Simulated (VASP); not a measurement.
Wanted: the native input for a VASP 6.6.1 run.

| Item | Value |
| --- | --- |
| Task | single point |
| Functional | r2SCAN |
| Potentials or basis | VASP PAW PBE potentials, release 64 (Al, Cu) |
| Cutoff | 520 eV |
| k mesh | 16 × 16 × 6 |
| Occupations | gaussian, width 0.1 eV |
| Spin | no spin polarisation |
| Dipole correction | no |
| Further INCAR settings | ALGO = Normal; EDIFF = 1e-07; NBANDS = 18 |

Al3Cu:

```
Al Cu
1.0
     2.66234    0.00000    0.00000
     0.00000    2.66234    0.00000
     0.00000    0.00000    7.25184
Al Cu
3 1
Direct
  0.00000 0.00000 0.50000
  0.50000 0.50000 0.22711
  0.50000 0.50000 0.77289
  0.00000 0.00000 0.00000
```

One way to write it, as run:

POSCAR

```
Al3Cu
1.0
    2.6623401936      0.0000000000      0.0000000000
    0.0000000000      2.6623401936      0.0000000000
    0.0000000000      0.0000000000      7.2518404036
Al Cu
3 1
Direct
    0.0000000000      0.0000000000      0.5000000000
    0.5000000000      0.5000000000      0.2271117470
    0.5000000000      0.5000000000      0.7728882530
    0.0000000000      0.0000000000      0.0000000000
```

INCAR.step1

```
PREC     = Accurate       # precision mode
ENCUT    = 520            # plane-wave cutoff, eV
ISMEAR   = 0              # smearing method
SIGMA    = 0.1            # smearing width, eV
LREAL    = F              # projectors in reciprocal space
LASPH    = T              # aspherical terms in the spheres
NELM     = 80             # most SCF steps
NBANDS   = 18             # bands
GGA      = PE             # functional
ALGO     = Normal         # electronic algorithm
EDIFF    = 1E-4           # SCF threshold, eV
LWAVE    = T              # write WAVECAR
LCHARG   = F              # write CHGCAR
```

INCAR.step2

```
PREC     = Accurate       # precision mode
ENCUT    = 520            # plane-wave cutoff, eV
EDIFF    = 1E-7           # SCF threshold, eV
ISMEAR   = 0              # smearing method
SIGMA    = 0.1            # smearing width, eV
LREAL    = F              # projectors in reciprocal space
LASPH    = T              # aspherical terms in the spheres
NELM     = 80             # most SCF steps
ALGO     = Normal         # electronic algorithm
ISIF     = 2              # what is computed and relaxed
LWAVE    = F              # write WAVECAR
LCHARG   = T              # write CHGCAR
METAGGA  = R2SCAN         # meta-GGA
LMIXTAU  = T            
LELF     = T              # ELF
LVHAR    = T            
NBANDS   = 18             # bands
ISTART   = 1
```

KPOINTS

```
Automatic mesh
0
Gamma
  16 16 6
```

Potentials or basis: VASP PAW PBE potentials, release 64 (Al, Cu).

Launch:

```bash
$ cat potpaw_PBE.64/Al/POTCAR potpaw_PBE.64/Cu/POTCAR > POTCAR
$ cp INCAR.step1 INCAR
$ mpirun -np 1 vasp_std > vasp.out
$ cp INCAR.step2 INCAR
$ mpirun -np 1 vasp_std > vasp.out
```

It gave:

```json
{"Pressure": "17.7 GPa", "Largest force": "0.020 eV/Å", "Band gap on the k mesh": "zero (bands 10 and 11 overlap by 6.76 eV)"}
```

Caveat: the cell stands under pressure; the PAW data sets were made with another functional, which shifts forces and pressure a little.

Run time: 13 min on 1 thread of Oxide Virtual Turin-like Processor (shared host), peak memory 0.25 GiB.
